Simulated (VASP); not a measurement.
# Nb2SnSe (P-6m2) in VASP: further runs

Runs on Nb2SnSe. Level: PBE. Tasks: single point.

Program: VASP 6.6.1. These are calculated values, not measurements. Logs are shortened: lines on timing, memory, paths and dates and some standing lists are left out, and cuts for length are marked.

## Step 1: The cell of the first run

It takes space group P-6m2 (No. 187, hexagonal). Conventional cell: a = 3.422 Å, b = 3.422 Å, c = 7.656 Å, α = 90.00°, β = 90.00°, γ = 120.00°. Nb (site symmetry 3m) has 3 Se at 2.63 Å and 3 Sn at 2.87 Å and 7 Nb at 3.42 to 3.48 Å within 3.5 Å. Sn (site symmetry -6m2) has 6 Nb at 2.87 Å and 6 Sn at 3.42 Å within 3.8 Å. Se (site symmetry -6m2) has 6 Nb at 2.63 Å and 6 Se at 3.42 Å within 3.5 Å.

## Step 2: Single point, PBE

File INCAR:

```
SYSTEM = Nb2SnSe
PREC     = Accurate       ! precision mode
ENCUT    = 500            ! plane-wave cutoff, eV
EDIFF    = 1E-6           ! SCF threshold, eV
ISMEAR   = 0              ! smearing method
SIGMA    = 0.15           ! smearing width, eV
LREAL    = .FALSE.        ! projectors in reciprocal space
LASPH    = .TRUE.         ! aspherical terms in the spheres
NELM     = 120            ! most SCF steps
ALGO     = Normal         ! electronic algorithm
ISIF     = 2              ! what is computed and relaxed
LWAVE    = .FALSE.        ! write WAVECAR
LCHARG   = .TRUE.         ! write CHGCAR
GGA      = PE             ! functional
LELF     = .TRUE.         ! ELF
LVHAR    = .TRUE.       
NBANDS   = 31             ! bands
GGA_COMPAT= .FALSE.
```

File KPOINTS:

```
regular mesh
0
G
  4 4 3
  0 0 0
```

File POSCAR:

```
Nb2SnSe
1.0
    3.4221381438      0.0000000000      0.0000000000
   -1.7110690719      2.9636585678      0.0000000000
    0.0000000000      0.0000000000      7.6555427804
Nb Sn Se
2 1 1
Direct
    0.0000000000      0.0000000000      0.7273966022
    0.0000000000      0.0000000000      0.2726033978
    0.3333333333      0.6666666667      0.0000000000
    0.6666666667      0.3333333333      0.5000000000
```

Potentials or basis: VASP PAW PBE potentials, release 64 (Nb_sv, Sn_d, Se).

Run with:

```bash
cat potpaw_PBE.64/Nb_sv/POTCAR potpaw_PBE.64/Sn_d/POTCAR potpaw_PBE.64/Se/POTCAR > POTCAR
mpirun -np 1 vasp_std > vasp.out
```

OUTCAR:

```text
SYSTEM = Nb2SnSe
   PREC = Accurate
   ENCUT = 500
   EDIFF = 1E-6
   ISMEAR = 0
   LREAL = .FALSE.
   LASPH = .TRUE.
   NELM = 120
   ISIF = 2
   GGA = PE

 ion  position               nearest neighbor table
   1  0.000  0.000  0.727-   4 2.63   4 2.63   4 2.63   3 2.87   3 2.87   3 2.87
   2  0.000  0.000  0.273-   4 2.63   4 2.63   4 2.63   3 2.87   3 2.87   3 2.87
   3  0.333  0.667  0.000-   1 2.87   2 2.87   1 2.87   2 2.87   1 2.87   2 2.87
   4  0.667  0.333  0.500-   1 2.63   2 2.63   1 2.63   2 2.63   1 2.63   2 2.63

  LATTYP: Found a hexagonal cell.
 ALAT       =     3.4221381438
 C/A-ratio  =     2.2370642150

  Lattice vectors:

 A1 = (   3.4221381438,   0.0000000000,   0.0000000000)
 A2 = (  -1.7110690719,   2.9636585678,   0.0000000000)
 A3 = (   0.0000000000,   0.0000000000,   7.6555427804)

Analysis of symmetry for initial positions (statically):
=====================================================================
 Subroutine PRICEL returns:
 Original cell was already a primitive cell.

 Routine SETGRP: Setting up the symmetry group for a
 hexagonal supercell.

 Subroutine GETGRP returns: Found 12 space group operations
 (whereof 12 operations were pure point group operations)
 out of a pool of 24 trial point group operations.

The static configuration has the point symmetry D_3h.

Analysis of symmetry for dynamics (positions and initial velocities):
=====================================================================
 Subroutine PRICEL returns:
 Original cell was already a primitive cell.

 Routine SETGRP: Setting up the symmetry group for a
 hexagonal supercell.

 Subroutine GETGRP returns: Found 12 space group operations
 (whereof 12 operations were pure point group operations)
 out of a pool of 24 trial point group operations.

The dynamic configuration has the point symmetry D_3h.

 Subroutine INISYM returns: Found 12 space group operations
 (whereof 12 operations are pure point group operations),
 and found     1 'primitive' translations

----------------------------------------------------------------------------------------

                                     Primitive cell

  volume of cell :      77.6429

  direct lattice vectors                    reciprocal lattice vectors
     3.422138144  0.000000000  0.000000000     0.292214971  0.168710392  0.000000000
    -1.711069072  2.963658568  0.000000000     0.000000000  0.337420785  0.000000000
     0.000000000  0.000000000  7.655542780     0.000000000  0.000000000  0.130624311

  length of vectors
     3.422138144  3.422138144  7.655542780     0.337420785  0.337420785  0.130624311

  position of ions in fractional coordinates (direct lattice)
     0.000000000  0.000000000  0.727396602
     0.000000000  0.000000000  0.272603398
     0.333333333  0.666666667  0.000000000
     0.666666667  0.333333333  0.500000000

  ion indices of the primitive-cell ions
   primitive index   ion index
                 1           1
                 2           2
                 3           3
                 4           4

----------------------------------------------------------------------------------------

 KPOINTS: regular mesh

Automatic generation of k-mesh.
 Grid dimensions read from file:
 generate k-points for:    4    4    3

 Generating k-lattice:

  Cartesian coordinates                     Fractional coordinates (reciprocal lattice)
     0.073053743  0.042177598  0.000000000     0.250000000  0.000000000  0.000000000
     0.000000000  0.084355196  0.000000000     0.000000000  0.250000000  0.000000000
     0.000000000  0.000000000  0.043541437     0.000000000  0.000000000  0.333333333

  Length of vectors
     0.084355196  0.084355196  0.043541437

  Shift w.r.t. Gamma in fractional coordinates (k-lattice)
     0.000000000  0.000000000  0.000000000

 Subroutine IBZKPT returns following result:
 ===========================================

 Found      8 irreducible k-points:

 Following reciprocal coordinates:
            Coordinates               Weight
  0.000000  0.000000  0.000000      1.000000
  0.250000  0.000000  0.000000      6.000000
  0.500000  0.000000  0.000000      3.000000
  0.250000  0.250000  0.000000      6.000000
  0.000000  0.000000  0.333333      2.000000
  0.250000  0.000000  0.333333     12.000000
  0.500000  0.000000  0.333333      6.000000
  0.250000  0.250000  0.333333     12.000000
   k-points           NKPTS =      8   k-points in BZ     NKDIM =      8   number of bands    NBANDS=     31
   number of dos      NEDOS =    301   number of ions     NIONS =      4
   total plane-waves  NPLWV =  43904
   dimension x,y,z NGX =    28 NGY =   28 NGZ =   56
   dimension x,y,z NGXF=    56 NGYF=   56 NGZF=  112
   ions per type =               2   1   1
   NGX,Y,Z   is equivalent  to a cutoff of  13.60, 13.60, 12.16 a.u.
   NGXF,Y,Z  is equivalent  to a cutoff of  27.20, 27.20, 24.32 a.u.
 SYSTEM =  Nb2SnSe
   PREC   = accura    normal or accurate (medium, high low for compatibility)
   ISTART =      0    job   : 0-new  1-cont  2-samecut
   ICHARG =      2    charge: 1-file 2-atom 10-const
   ISPIN  =      1    spin polarized calculation?
   LNONCOLLINEAR =      F non collinear calculations
   LSORBIT =      F    spin-orbit coupling
   LASPH  =      T    aspherical Exc in radial PAW
   ENCUT  =  500.0 eV  36.75 Ry    6.06 a.u.   6.24  6.24 13.96*2*pi/ulx,y,z
   NELM   =    120;   NELMIN=  2; NELMDL= -5     # of ELM steps
   EDIFF  = 0.1E-05   stopping-criterion for ELM
   LREAL  =      F    real-space projection
   EDIFFG = 0.1E-04   stopping-criterion for IOM
   NSW    =      0    number of steps for IOM
   IBRION =     -1    ionic relax: 0-MD 1-quasi-New 2-CG
   NFREE  =      0    steps in history (QN), initial steepest desc. (CG)
   ISIF   =      2    stress and relaxation
   ISYM   =      2    0-nonsym 1-usesym 2-fastsym
   POTIM  = 0.5000    time-step for ionic-motion
   TEBEG  =    0.0;   TEEND  =   0.0 temperature during run
   PSTRESS=    0.0 pullay stress
   NELECT =      46.0000    total number of electrons
   NUPDOWN=      -1.0000    fix difference up-down
   EMIN   =  10.00;   EMAX   =-10.00  energy-range for DOS
   EFERMI =   0.00;   METHOD = LEGACY
   ISMEAR =     0;   SIGMA  =   0.15  broadening in eV -4-tet -1-fermi 0-gaus
   EFERMI_NEDOS =   21; number of points for ismear=-14 and -15
   IALGO  =     38    algorithm
   IMIX   =      4    mixing-type and parameters
     AMIX     =   0.40;   BMIX     =  1.00
     AMIX_MAG =   1.60;   BMIX_MAG =  1.00
  volume/ion in A,a.u.               =      19.41       130.99
  Fermi-wavevector in a.u.,A,eV,Ry     =   1.374971  2.598318 25.722430  1.890545
  Thomas-Fermi vector in A             =   2.500349
   LORBIT       =      0    0 simple, 1 ext, 2 COOP (PROOUT), +10 PAW based schemes
   GGA     = PE    functional components
   LHFCALC =     F    Hartree Fock is set to
   AEXX    =    0.0000 exact exchange contribution
   IVDW    =     0    specifies the selected vdW correction
   LEPSILON=     F    determine dielectric tensor
   LRPA    =     F    only Hartree local field effects (RPA)
 non-spin polarized calculation
 Gauss-broadening in eV      SIGMA  =   0.15
  energy-cutoff  :      500.00
  volume of cell :       77.64
 maximum number of plane-waves:      1984
 NGX is ok and might be reduce to    28
   NGX = 13   NGY = 13   NGZ = 27

 number of electron      46.0000004 magnetization

 Free energy of the ion-electron system (eV)
  ---------------------------------------------------
  ext. energy  EPLUGINS =         0.00000000
  ---------------------------------------------------
  free energy    TOTEN  =       -28.94892002 eV

  energy without entropy =      -28.91394286  energy(sigma->0) =      -28.93143144

 E-fermi :  10.3481     XC(G=0): -11.7098

 val. band max:       10.3477103618   @ k =   0.2500   0.2500   0.0000
 cond. band min:      10.3753558910   @ k =   0.0000   0.0000   0.3333
 fundamental gap:      0.0276455292
 Fermi energy:        10.3481169761

 k-point     1 :       0.0000    0.0000    0.0000
  band No.  band energies     occupation
      1     -44.9660      2.00000
      2     -44.9596      2.00000
      3     -21.2479      2.00000
      4     -21.1171      2.00000
      5     -20.8974      2.00000
      6     -20.8974      2.00000
[... 23 lines left out ...]
     30      13.7496      0.00000
     31      17.6755      0.00000

 k-point     2 :       0.2500    0.0000    0.0000
  band No.  band energies     occupation
      1     -44.9538      2.00000
      2     -44.9477      2.00000
      3     -21.2154      2.00000
      4     -21.0985      2.00000
      5     -21.0371      2.00000
      6     -21.0194      2.00000
[... 23 lines left out ...]
     30      13.8477      0.00000
     31      15.8304      0.00000

 k-point     3 :       0.5000    0.0000    0.0000
  band No.  band energies     occupation
      1     -44.9416      2.00000
      2     -44.9357      2.00000
      3     -21.1858      2.00000
      4     -21.1699      2.00000
      5     -21.1486      2.00000
      6     -21.0790      2.00000
[... 23 lines left out ...]
     30      14.7741      0.00000
     31      14.9367      0.00000

 k-point     4 :       0.2500    0.2500    0.0000
  band No.  band energies     occupation
      1     -44.9416      2.00000
      2     -44.9357      2.00000
      3     -21.1819      2.00000
      4     -21.1217      2.00000
      5     -21.1005      2.00000
      6     -21.0786      2.00000
[... 23 lines left out ...]
     30      14.5777      0.00000
     31      15.1821      0.00000

 k-point     5 :       0.0000    0.0000    0.3333
  band No.  band energies     occupation
      1     -44.9656      2.00000
      2     -44.9600      2.00000
      3     -21.2355      2.00000
      4     -21.1299      2.00000
      5     -20.8972      2.00000
      6     -20.8972      2.00000
[... 23 lines left out ...]
     30      14.6934      0.00000
     31      17.2882      0.00000

 k-point     6 :       0.2500    0.0000    0.3333
  band No.  band energies     occupation
      1     -44.9535      2.00000
      2     -44.9480      2.00000
      3     -21.2061      2.00000
      4     -21.1082      2.00000
      5     -21.0353      2.00000
      6     -21.0209      2.00000
[... 23 lines left out ...]
     30      13.9618      0.00000
     31      16.1742      0.00000

 k-point     7 :       0.5000    0.0000    0.3333
  band No.  band energies     occupation
      1     -44.9413      2.00000
      2     -44.9359      2.00000
      3     -21.1788      2.00000
      4     -21.1679      2.00000
      5     -21.1512      2.00000
      6     -21.0856      2.00000
[... 23 lines left out ...]
     30      14.4031      0.00000
     31      14.9214      0.00000

 k-point     8 :       0.2500    0.2500    0.3333
  band No.  band energies     occupation
      1     -44.9413      2.00000
      2     -44.9359      2.00000
      3     -21.1755      2.00000
      4     -21.1199      2.00000
      5     -21.1018      2.00000
      6     -21.0857      2.00000
[... 23 lines left out ...]
     30      14.1759      0.00000
     31      14.9313      0.00000

------------------------ aborting loop because EDIFF is reached ----------------------------------------

  FORCE on cell =-STRESS in cart. coord.  units (eV):
  Direction    XX          YY          ZZ          XY          YZ          ZX
  --------------------------------------------------------------------------------------
  -------------------------------------------------------------------------------------
  Total       -0.2885523     -0.2885523      0.1283277      0.0000000      0.0000000     -0.0000000
  in kB       -5.9543370     -5.9543370      2.6480683      0.0000000      0.0000000     -0.0000000
  external PRESSURE =      -3.0868685 kB  Pullay stress =       0.0000000 kB

 VOLUME and BASIS-vectors are now :
 -----------------------------------------------------------------------------
  energy-cutoff  :      500.00
  volume of cell :       77.64
      direct lattice vectors                 reciprocal lattice vectors
     3.422138144  0.000000000  0.000000000     0.292214971  0.168710392  0.000000000
    -1.711069072  2.963658568  0.000000000     0.000000000  0.337420785  0.000000000
     0.000000000  0.000000000  7.655542780     0.000000000  0.000000000  0.130624311

 POSITION                                       TOTAL-FORCE (eV/Angst)
 -----------------------------------------------------------------------------------
      0.00000      0.00000      5.56862         0.000000     -0.000000     -0.043908
      0.00000      0.00000      2.08693         0.000000     -0.000000      0.043908
     -0.00000      1.97577      0.00000        -0.000000     -0.000000      0.000000
      1.71107      0.98789      3.82777        -0.000000      0.000000      0.000000
 -----------------------------------------------------------------------------------
    total drift:                                0.000000     -0.000000     -0.000000

  FREE ENERGIE OF THE ION-ELECTRON SYSTEM (eV)
  ---------------------------------------------------
  free  energy   TOTEN  =       -28.9489200243 eV

  energy  without entropy=      -28.9139428557  energy(sigma->0) =      -28.93143144
```

Run time: 49 s. Hardware: 1 thread of Intel Xeon 8259CL, shared host; peak memory 0.2 GiB.

Results:

| Quantity | Value |
| --- | --- |
| Free energy | -28.9489 eV |
| Pressure | -0.3 GPa |
| Largest force | 0.044 eV/Å |
| Band gap on the k mesh | zero (bands 23 and 24 overlap by 0.51 eV) |

Forces in eV/Å, atoms in the order of the input:
```
Nb   0.000  0.000 -0.044
Nb   0.000  0.000  0.044
Sn   0.000  0.000  0.000
Se   0.000  0.000  0.000
```

Stress tensor (GPa, compression positive):
```
-0.60  0.00  0.00
 0.00 -0.60  0.00
 0.00  0.00  0.26
```

Caveat: the k points lie up to 0.53 Å⁻¹ apart, too coarse for converged energies and pressures of a metal; spin-orbit coupling is left out, which moves the levels of the heavy elements.

[end of part 1 of 2]

The gap in the log of VASP goes by the Fermi energy; the results here count the filled bands.